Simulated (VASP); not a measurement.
Set up this calculation in VASP 6.6.1, as the native input.

```yaml
Task: single point
Functional: PBE
Potentials_or_basis: VASP PAW PBE potentials, release 64 (As)
Cutoff: 400 eV
k_mesh: 12 × 12 × 1
Occupations: gaussian, width 0.04 eV
Spin: no spin polarisation
Dipole_correction: yes
Further_INCAR_settings: ALGO = Normal; EDIFF = 1e-06; NBANDS = 12; NELMDL = -8
```

The structure of As lies in POSCAR:

```
As
1.0
    3.6284043587      0.0000000000      0.0000000000
   -1.8142021794      3.1422903499      0.0000000000
    0.0000000000      0.0000000000     22.8800000000
As
2
Direct
    0.3333333333      0.6666666667      0.6215066368
    0.0000000000      0.0000000000      0.6820370234
```

These files were run (other wordings do the same):

INCAR

```
SYSTEM = As
ALGO = Normal ; DIPOL = 0.5 0.5 0.652
EDIFF = 1E-6 ; ENCUT = 400
GGA = PE ; GGA_COMPAT = .False.
IDIPOL = 3 ; ISIF = 2
ISMEAR = 0 ; LASPH = .True.
LCHARG = .False. ; LDIPOL = .True.
LREAL = .False. ; LWAVE = .False.
NBANDS = 12 ; NELM = 120
NELMDL = -8 ; PREC = Accurate
SIGMA = 0.04
```

KPOINTS

```
k-points
0
Gamma
  12 12 1
  0 0 0
```

Potentials or basis: VASP PAW PBE potentials, release 64 (As).

Run with:

```sh
$ cat potpaw_PBE.64/As/POTCAR > POTCAR
$ mpirun -np 1 vasp_std > vasp.out
```

Results of the run:

The largest force is 0.082 eV/Å. The band gap on the k mesh is 1.70 eV (least direct gap 1.89 eV).

Run time: 46 s on 1 thread of Intel Xeon 8481C, on a shared host, peak memory 0.27 GiB.
